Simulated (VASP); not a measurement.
A run of VASP 6.6.1:

INCAR

```
SYSTEM = CaO
PREC = Accurate
ENCUT = 600
EDIFF = 1E-6
ISMEAR = 0
SIGMA = 0.02
LREAL = .FALSE.
LASPH = .TRUE.
NELM = 120
ALGO = Normal
ISIF = 2
LWAVE = .FALSE.
LCHARG = .TRUE.
GGA = PE
LELF = .TRUE.
LVHAR = .TRUE.
NBANDS = 15
GGA_COMPAT = .FALSE.
```

Contents of KPOINTS:

```
Automatic mesh
0
G
  8 8 8
  0 0 0
```

File POSCAR:

```
CaO
1.0
    0.0000000000      2.3906598065      2.3906598065
    2.3906598065      0.0000000000      2.3906598065
    2.3906598065      2.3906598065      0.0000000000
Ca O
1 1
Direct
    0.0000000000      0.0000000000      0.0000000000
    0.5000000000      0.5000000000      0.5000000000
```

Potentials or basis: VASP PAW PBE potentials, release 64 (Ca_sv, O).

Launch:

```sh
$ cat potpaw_PBE.64/Ca_sv/POTCAR potpaw_PBE.64/O/POTCAR > POTCAR
$ mpirun -np 1 vasp_std > vasp.out
```

Hardware: 1 thread of AMD EPYC (Zen 3), on a shared host.

**Question.** How long does it take, and how much memory?

**Answer.** It took 18 s on 1 thread of AMD EPYC (Zen 3), on a shared host, peak memory 0.13 GiB. Counts: scf iterations 12, k points 29.
